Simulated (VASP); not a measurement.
Runs of VASP 6.6.1 on Sr2Li3Mo. The structure is that of space group P6/mmm (No. 191), or close to it. The cells are those of the table. The cell was generated, and may not be a known phase.

```csv
task,spin,cell,k mesh,cutoff (eV),gap on the mesh (eV),pressure (GPa),moment (μB),relaxed volume (Å³/atom)
relaxation of cell and atoms,off,"relaxed from a = 5.432, b = 5.432, c = 4.526 Å, angles 90.0, 90.0, 120.0°, 6 atoms",6 × 6 × 4,600,none,-0.1,-,27.95
single point,collinear,"a = 5.814, b = 5.814, c = 5.849 Å, angles 90.0, 90.0, 120.0°, 6 atoms",3 × 3 × 4,520,none,-,(a),-
single point,off,"a = 5.814, b = 5.814, c = 5.849 Å, angles 90.0, 90.0, 120.0°, 6 atoms",6 × 6 × 4,520,none,-,-,-
relaxation of cell and atoms,collinear,"relaxed from a = 5.814, b = 5.814, c = 5.849 Å, angles 90.0, 90.0, 120.0°, 6 atoms",6 × 6 × 6,600,none,0.0,3.65,33.09
single point,off,"a = 5.432, b = 5.432, c = 4.526 Å, angles 90.0, 90.0, 120.0°, 6 atoms",6 × 6 × 4,520,none,-,-,-
```

Alike in all rows: level PBE; potentials or basis VASP PAW PBE potentials, release 64 (Li_sv, Sr_sv, Mo_sv); smearing gaussian 0.1 eV.

Question: Fill in the values left out.

Answer: (a) 3.03.

Caveats: some runs use coarse meshes; the cutoff is under 1.25 times the usual one of these potentials, so pressure, stress and relaxed cells hold a basis-set (Pulay) error; the volume moved by over 15 % at a fixed basis, so the end points are rough (at least some runs).

A k mesh can miss the band edges, and the runs leave out spin-orbit coupling on Mo, Sr.

A gap of «none» marks levels without a gap at the run's occupations.

Wall times with 6 atoms in the input: PBE single point (3 runs), 66 s to 5.6 min each on one MPI rank; PBE cell relaxation (2 runs), 9.1 to 44 min each on 1 to 4 MPI ranks. They ran on Intel Xeon 6975P-C (Granite Rapids) or Intel Xeon 8481C. Launch command of the longest: `mpirun -np 4 vasp_std > vasp.out`. Each time covers all that its run computed. The hosts were shared with other jobs.
